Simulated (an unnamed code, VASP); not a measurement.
# Mg2Ti2O3 in VASP and in the unnamed code

INCAR

```
  PREC = Accurate
  ENCUT = 600
  EDIFF = 1E-6
  ISMEAR = 0
  SIGMA = 0.2
  LREAL = False
  LASPH = True
  NELM = 150
  ALGO = Normal
  ISIF = 3
  LWAVE = False
  LCHARG = False
  ISPIN = 2
  MAGMOM = 0 0 1 1 0 0 0
  LORBIT = 11
  LMAXMIX = 4
  GGA = PE
  IBRION = 2
  NSW = 36
  EDIFFG = -0.08
```

KPOINTS

```
regular mesh
0
Gamma
  6 6 2
```

File POSCAR:

```
Mg2Ti2O3
1.0
    3.0500000000      0.0000000000      0.0000000000
   -1.5250000000      2.6413774800      0.0000000000
    0.0000000000      0.0000000000     10.6000000000
Mg Ti O
2 2 3
Direct
    0.3333333300      0.6666666700      0.1220000000
    0.6666666700      0.3333333300      0.8780000000
    0.6666666700      0.3333333300      0.3650000000
    0.3333333300      0.6666666700      0.6350000000
    0.0000000000      0.0000000000      0.2450000000
    0.0000000000      0.0000000000      0.7550000000
    0.0000000000      0.0000000000      0.0000000000
```

Input for the unnamed code:

```yaml
crystal:
  lattice:
    - [3.05, 0.0, 0.0]
    - [-1.525, 2.64137748, 0.0]
    - [0.0, 0.0, 10.6]
  atoms:
    - { symbol: Mg, position: [0.33333333, 0.66666667, 0.122] }
    - { symbol: Mg, position: [0.66666667, 0.33333333, 0.878] }
    - { symbol: Ti, position: [0.66666667, 0.33333333, 0.365], spin: 1.0 }
    - { symbol: Ti, position: [0.33333333, 0.66666667, 0.635], spin: 1.0 }
    - { symbol: O, position: [0.0, 0.0, 0.245] }
    - { symbol: O, position: [0.0, 0.0, 0.755] }
    - { symbol: O, position: [0.0, 0.0, 0.0] }
basis:
  ecutwfc: 420
kpoints:
  mp_grid: { grid: [6, 6, 2] }
hamiltonian:
  xc: pbe
scf:
  occupations: { method: gaussian, width: 0.2 }
  lower_state_search: "off"
output:
  forces: true
  stress: true
  eigenvalues: true
  populations: true
magnetization:
  spin_polarized: true
relax:
  adjacent_minimum: "off"
  f_tol: 0.08
  max_steps: 16
  cell: { stress_tol: 0.8 }
```

Alike in both runs: task relaxation of cell and atoms; functional PBE; k mesh 6 × 6 × 2; occupations gaussian, width 0.2 eV; collinear spin.

|  | VASP | unnamed code |
| --- | --- | --- |
| version | VASP 6.6.1 | unnamed code |
| potentials or method | VASP PAW PBE potentials, release 64 (Mg, Ti_sv, O) | scalar-relativistic, plane waves, PAW |
| plane-wave cutoff (eV) | 600 | 420 |
| valence electrons in the cell | 46 | 62 |

The unnamed code gave:

* gap on the k mesh at the Fermi level, each at its own relaxed structure (eV): none
* net moment per atom (μB): 0.00
* relaxed volume (Å³/atom): 10.96
* relaxed length of the cell vector where the two differ most in proportion (Å): 10.173

What did VASP give for the same quantities?

gap on the k mesh at the Fermi level, each at its own relaxed structure (eV): none; net moment per atom (μB): 0.00; relaxed volume (Å³/atom): 10.93; relaxed length of the cell vector where the two differ most in proportion (Å): 10.155.

A gap of «none» marks a metal or a gap that the smearing closes. VASP's potentials hold 46 valence electrons a cell and the unnamed code's 62, so a difference there can come from the potentials and not from the codes. The unnamed code's warnings: seeded moment not kept.

The k mesh is coarse, so the values compare programs but aren't converged.

Time and hardware:

- unnamed code: 21 s of wall time on 1 thread of an Intel Xeon 6975P-C (Granite Rapids), started by `dft run input.yaml --threads 1 --pin off --max-ram 2560MiB --backend cpu --events-out ev --progress --plain --runs-dir out`.

Each run was timed once on a shared host, so it is rough. The unnamed code's time covers its whole relaxation, of 5 steps. The unnamed code was a development build.
